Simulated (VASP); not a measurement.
Wanted: the native input for a VASP 6.6.1 run.

```
Task                   : single point
Functional             : PBE
Potentials or basis    : VASP PAW PBE potentials, release 64 (In_d, P, N)
Cutoff                 : 600 eV
k mesh                 : 3 × 3 × 2
Occupations            : gaussian, width 0.15 eV
Spin                   : no spin polarisation
Dipole correction      : no
Further INCAR settings : ALGO = Normal; EDIFF = 1e-06; NBANDS = 36
```

The structure of In3PN2 lies in POSCAR:

```
In3PN2
1.0
    3.4782521282      0.0000000000      0.0000000000
    0.0000000000      3.4782521282      0.0000000000
    0.0000000000      0.0000000000      9.6276696581
In P N
3 1 2
Direct
    0.5000000000      0.0000000000      0.3836527957
    0.0000000000      0.5000000000      0.6163472043
    0.0000000000      0.0000000000      0.0000000000
    0.5000000000      0.5000000000      0.0000000000
    0.5000000000      0.0000000000      0.6169632806
    0.0000000000      0.5000000000      0.3830367194
```

The cell was generated, and may not be a known phase.

These files were run (other wordings do the same):

INCAR

```
SYSTEM = In3PN2
PREC = Accurate
ENCUT = 600
EDIFF = 1E-6
ISMEAR = 0
SIGMA = 0.15
LREAL = .False.
LASPH = .True.
NELM = 120
ALGO = Normal
ISIF = 2
LWAVE = .False.
LCHARG = .True.
GGA = PE
LELF = .True.
LVHAR = .True.
NBANDS = 36
GGA_COMPAT = .False.
```

KPOINTS

```
Automatic mesh
0
Gamma
  3 3 2
  0 0 0
```

Potentials or basis: VASP PAW PBE potentials, release 64 (In_d, P, N).

Run with:

```console
$ cat potpaw_PBE.64/In_d/POTCAR potpaw_PBE.64/P/POTCAR potpaw_PBE.64/N/POTCAR > POTCAR
$ mpirun -np 1 vasp_std > vasp.out
```

It gave:

The pressure is 0.2 GPa and the largest force is 0.054 eV/Å. The band gap on the k mesh is zero (bands 27 and 28 overlap by 0.69 eV).

Caveat: the k points lie up to 0.60 Å⁻¹ apart, too coarse for converged energies and pressures of a metal; semilocal functionals underestimate gaps, and a narrow one can read as zero; spin-orbit coupling is left out, which moves the levels of the heavy elements.

It took 42 s on 1 thread of Intel Xeon 8481C, on a shared host, peak memory 0.25 GiB.
